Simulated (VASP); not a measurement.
A run of VASP 6.6.1:

File INCAR:

```
SYSTEM = NaSr
  ALGO = Normal
  EDIFF = 1E-6
  ENCUT = 500
  GGA = PE
  GGA_COMPAT = .False.
  ISIF = 2
  ISMEAR = 0
  LASPH = .True.
  LCHARG = .False.
  LREAL = .False.
  LWAVE = .False.
  NBANDS = 25
  NELM = 120
  PREC = Accurate
  SIGMA = 0.1
```

The input KPOINTS:

```
k-points
0
Gamma
  4 4 4
  0 0 0
```

The input POSCAR:

```
NaSr
1.0
    0.0000000000      4.5430711948      4.5430711948
    4.5430711948      0.0000000000      4.5430711948
    4.5430711948      4.5430711948      0.0000000000
Na Sr
2 2
Direct
    0.5000000000      0.5000000000      0.5000000000
    0.7500000000      0.7500000000      0.7500000000
    0.0000000000      0.0000000000      0.0000000000
    0.2500000000      0.2500000000      0.2500000000
```

Potentials or basis: VASP PAW PBE potentials, release 64 (Na_pv, Sr_sv).

The run is started by

```console
$ cat potpaw_PBE.64/Na_pv/POTCAR potpaw_PBE.64/Sr_sv/POTCAR > POTCAR
$ mpirun -np 1 vasp_std > vasp.out
```

Hardware: 1 thread of Intel Xeon 8481C, on a shared host.

**Question.** Estimate the wall time of this run.

**Answer.** Run time: 73 s on 1 thread of Intel Xeon 8481C, on a shared host, peak memory 0.32 GiB. Counts: scf iterations 13, k points 8.
